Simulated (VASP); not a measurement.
# H2CO2 in VASP: notebook, part 2 of 2

VASP 6.6.1. The steps go on from the part before.

## Step 3: Single point, PBE+D3(BJ)

File INCAR:

```
SYSTEM = H2CO2
PREC = Accurate ; ENCUT = 520
EDIFF = 1E-6 ; ISMEAR = -1
SIGMA = 0.02 ; LREAL = Auto
LASPH = .True. ; NELM = 120
ALGO = Normal ; ISIF = 2
LWAVE = .False. ; LCHARG = .False.
GGA = PE ; IVDW = 12
NBANDS = 98 ; GGA_COMPAT = .False.
```

File KPOINTS:

```
regular mesh
0
Gamma
  1 1 1
  0 0 0
```

File POSCAR:

```
H2CO2
1.0
    7.9581140000      0.0000000000      0.0000000000
    0.0000000000      7.9581140000      0.0000000000
    0.0000000000      0.0000000000      7.9581140000
O C H
16 8 16
Direct
    0.5493010027      0.8476254550      0.6247962771
    0.6906912869      1.0047355441      0.4461232900
    0.4886710595      0.1847548301     -0.0225807270
    0.3046701769      0.2783448440      0.1550869967
    1.0096864659      0.3061152429      0.2838360948
    1.0583160784      0.5793081124      0.3091184670
    0.8321695316      0.5312439606      0.8611211149
    0.7102687898      0.4371513150      0.6198076579
   -0.0940172508      0.9334749414      0.9765127768
    0.1893036466      0.9536430365      0.9378101394
    0.3334458391      0.6825109567      0.1785850266
    0.3531866973      0.5653349525     -0.0787372485
    0.2844141212      0.5641663339      0.5809039680
    0.1056908710      0.4039273627      0.7318316878
    0.1109810691      0.8570874959      0.5830904156
    0.2573599725      1.0749657519      0.4711417806
    0.6217804872      0.9913781079      0.5835176525
    0.4425671711      0.2945421491      0.0960026459
    0.9581667214      0.4633384242      0.3194475475
    0.7040612889      0.5019782325      0.7555433360
    0.0523490867      1.0146373877      0.9509790888
    0.3931333479      0.6637502303      0.0294290833
    0.2363122720      0.4272243398      0.6622800327
    0.1703293016      0.9575886950      0.4546428965
    0.5561242274      0.7832760375      0.5212415907
    0.6378521343      1.0932238468      0.6884797076
    0.3954705851      0.1040070549     -0.0478002703
    0.5543901482      0.3733045292      0.1266757425
    1.1344522081      0.2950573465      0.2642837235
    0.8289903864      0.4796613871      0.3543427501
    0.9282098749      0.4761680971      0.8115741996
    0.5761415330      0.5278009337      0.8101793968
   -0.0693882998      0.8178947927      0.9766635663
    0.0294793465      1.1550726717      0.9611322482
    0.2334975347      0.6122681831      0.2280816786
    0.5127345499      0.7372601096      0.0064462510
    0.1967802924      0.6535216761      0.5781520596
    0.3492661704      0.3486253150      0.6790930615
    0.1574242339      0.8874338819      0.7041618152
    0.1126900168      0.9016206604      0.3416261692
```

Potentials or basis: VASP PAW PBE potentials, release 64 (O, C, H).

Command:

```console
> cat potpaw_PBE.64/O/POTCAR potpaw_PBE.64/C/POTCAR potpaw_PBE.64/H/POTCAR > POTCAR
> mpirun -np 1 vasp_gam > vasp.out
```

Run time: 1.8 min. Hardware: 1 thread of Intel Xeon (Emerald Rapids), shared host; peak memory 0.47 GiB.

Results (log left out):

| Property | Result |
| --- | --- |
| Free energy | -241.2509 eV |
| Pressure | 2.1 GPa |
| Largest force | 4.180 eV/Å |
| Band gap on the k mesh | 3.97 eV |
| Dispersion energy per atom | -0.046 eV |

Forces in eV/Å, atoms in the order of the input:
```
O   -0.945 -0.171  1.348
O   -0.288  0.613  0.240
O    0.796 -0.337 -1.008
O   -1.276  0.954  1.507
O   -1.419  0.146  0.674
O    0.119  1.655  0.104
O   -1.148  0.597  0.686
O    0.773 -0.796 -2.030
O    0.328  1.986 -0.371
O    2.066 -1.337 -0.815
O   -0.681  0.357  2.054
O   -1.102 -1.061 -0.810
O   -0.077  0.220 -0.692
O   -2.559 -0.870  0.700
O    0.704  0.171  2.305
O    2.013  2.651  0.219
C    2.105  1.567 -0.203
C    1.164 -1.730 -1.023
C    2.139 -2.018 -1.031
C   -2.125  0.360  1.880
C   -2.760  2.815  1.390
C    2.172  0.647 -0.205
C    3.098  0.660 -0.058
C   -2.367 -2.824  0.315
H   -0.107 -0.655 -0.359
H   -0.705 -1.353 -1.055
H    0.134  0.451  0.344
H   -0.726  0.135  0.247
H   -0.310  0.578 -0.149
H   -0.807 -0.264  0.235
H    1.734 -0.340 -0.648
H    0.828  0.471  0.079
H    0.117 -2.539 -0.003
H    0.136 -0.839 -0.334
H    0.376  0.264 -0.927
H   -0.702  0.292  0.480
H   -0.097 -0.144 -0.049
H   -0.275 -0.490 -0.386
H   -0.507 -0.112 -2.285
H    0.180  0.284 -0.367
```

Stress tensor (GPa, compression positive):
```
 2.55  0.14 -1.31
 0.14  2.47  0.52
-1.31  0.52  1.37
```

Levels at points of the mesh, in eV from the valence-band top:
```csv
k point,band 70,band 71,band 72,band 73,band 74,band 75
"(0.00, 0.00, 0.00)",-0.50,-0.09,0.00,3.97,4.39,4.52
```

Caveat: the k points lie up to 0.79 Å⁻¹ apart; the atoms stand as in a frame of molecular dynamics.

## Step 4: Single point, PBE+D3(BJ)

File INCAR:

```
SYSTEM = H2CO2
  PREC = Accurate
  ENCUT = 520
  EDIFF = 1E-6
  ISMEAR = -1
  SIGMA = 0.02
  LREAL = Auto
  LASPH = .True.
  NELM = 120
  ALGO = Normal
  ISIF = 2
  LWAVE = .False.
  LCHARG = .False.
  GGA = PE
  IVDW = 12
  NBANDS = 98
  GGA_COMPAT = .False.
```

KPOINTS is that of step 3.

File POSCAR:

```
H2CO2
1.0
    7.9581140000      0.0000000000      0.0000000000
    0.0000000000      7.9581140000      0.0000000000
    0.0000000000      0.0000000000      7.9581140000
O C H
16 8 16
Direct
    0.5768326516      0.8401362433      0.5994510760
    0.6890200367      1.0135944270      0.4192701939
    0.4375659861      0.1383367969     -0.0328092812
    0.3257681405      0.3066430061      0.1533654833
    0.9933132398      0.2884477403      0.2675508293
    1.0558280517      0.5652972551      0.2801920153
    0.8810001968      0.5454684364      0.8615232202
    0.7238649760      0.3960611773      0.6696561522
   -0.1454239032      0.9415044821      1.0171756776
    0.1119988982      0.9833108699      0.9031788185
    0.3709924236      0.7074540526      0.2007133851
    0.3520055129      0.6079329851     -0.0656436940
    0.2850298450      0.5475417919      0.5764054146
    0.1237102158      0.3547448554      0.7088614212
    0.1184074518      0.8778461832      0.5928414697
    0.2562416170      1.1070964804      0.4877537567
    0.6560348344      0.9788500140      0.5659381105
    0.4473044744      0.2359729956      0.1006394229
    0.9591971163      0.4462615137      0.3126745860
    0.7368454385      0.5042526408      0.7756234706
   -0.0145888837      1.0346546933      0.9679177755
    0.4140553905      0.7007187884      0.0398838217
    0.2540551694      0.3994162436      0.6480429911
    0.1652275904      0.9886638970      0.4698349383
    0.5329906056      0.8134841999      0.4897517176
    0.6879645102      1.0356599566      0.6940589190
    0.3260068906      0.1194252809     -0.0729444187
    0.5813060733      0.2410621411      0.1444689031
    1.1086043754      0.3023329397      0.2127011500
    0.8368817034      0.4570806601      0.3643953831
    0.9760352767      0.4830164534      0.8081940017
    0.6344342391      0.5878151532      0.8252206490
   -0.1180681754      0.8307621630      0.9826951461
   -0.0349705973      1.1702018845      0.9992317275
    0.2736326723      0.6394354240      0.2344148375
    0.5090150757      0.8064850541      0.0290772412
    0.1849558828      0.6174327234      0.5584363330
    0.3672352520      0.3210685346      0.6391087134
    0.1469946271      0.9087580299      0.7010831963
    0.0955502774      0.9474104040      0.3529353814
```

Command:

```console
> cat potpaw_PBE.64/O/POTCAR potpaw_PBE.64/C/POTCAR potpaw_PBE.64/H/POTCAR > POTCAR
> mpirun -np 1 vasp_gam > vasp.out
```

Run time: 89 s. Hardware: 1 thread of Intel Xeon 8481C, shared host; peak memory 0.52 GiB.

Results (log left out):

- Free energy: -241.7370 eV
- Pressure: 1.7 GPa
- Largest force: 4.120 eV/Å
- Band gap on the k mesh: 4.31 eV
- Dispersion energy per atom: -0.045 eV

Forces in eV/Å, atoms in the order of the input:
```
O   -1.483 -1.465  1.260
O    0.156  1.108  0.763
O    2.337 -1.047 -0.670
O   -1.472  1.365  1.782
O    0.957  0.597 -0.392
O   -0.894 -0.483  0.730
O   -0.477  0.009 -0.442
O   -0.060 -0.183 -0.292
O   -0.034  1.522  0.030
O    1.602 -0.763 -0.550
O    0.099  0.499  1.185
O    0.598  0.479  0.066
O    0.255  0.089 -0.512
O   -2.071 -0.456  1.129
O   -0.977 -1.081 -3.854
O    0.731  0.433 -0.116
C    1.648  1.169  0.094
C    1.146 -0.666 -0.907
C    1.652  0.541 -1.495
C    0.074  0.964  1.160
C   -1.545  1.883  1.216
C   -0.235  0.577 -0.010
C    2.040  0.779 -0.902
C   -1.488 -1.505 -0.093
H   -0.527 -1.212 -0.903
H    0.191  0.444 -1.345
H   -1.627 -0.040 -0.290
H   -0.614  0.167  0.152
H   -0.312 -0.600  0.362
H   -1.177  0.261  0.867
H    0.252 -0.240 -0.059
H    0.144 -0.522 -0.452
H    0.145 -2.233 -0.375
H   -0.058 -0.523 -0.164
H   -0.394 -0.676 -0.343
H   -0.177 -0.810 -0.741
H   -0.186  0.067  0.346
H    0.099  0.048  0.211
H    1.104  1.136  3.160
H    0.578  0.369  0.390
```

Stress tensor (GPa, compression positive):
```
 1.71 -0.11 -1.06
-0.11  1.95  1.13
-1.06  1.13  1.30
```

Levels at points of the mesh, in eV from the valence-band top:
| k point | band 68 | band 69 | band 70 | band 71 | band 72 | band 73 | band 74 | band 75 | band 76 | band 77 |
| --- | --- | --- | --- | --- | --- | --- | --- | --- | --- | --- |
| (0.00, 0.00, 0.00) | -0.43 | -0.34 | -0.24 | -0.09 | 0.00 | 4.31 | 4.61 | 4.83 | 4.93 | 5.08 |

Caveat: the k points lie up to 0.79 Å⁻¹ apart; the atoms stand as in a frame of molecular dynamics.

## Step 5: Summary

| cell | gap on the mesh (eV) | pressure (GPa) | largest force (eV/Å) |
| --- | --- | --- | --- |
| as given, atomic positions A | 3.72 | -0.3 | 2.95 |
| as given, atomic positions B | 3.97 | 2.1 | 4.18 |
| as given, atomic positions C | 4.31 | 1.7 | 4.12 |

Alike in all rows: task single point; level PBE+D3(BJ); potentials or basis VASP PAW PBE potentials, release 64 (O, C, H); no spin polarisation; k mesh 1 × 1 × 1; cutoff (eV) 520; smearing fermi-dirac 0.02 eV.

Caveats: all runs use coarse meshes; the atoms stand as in a frame of molecular dynamics (at least some runs).

Total energies depend on the potentials used, so only differences within one code and one set of settings carry meaning.
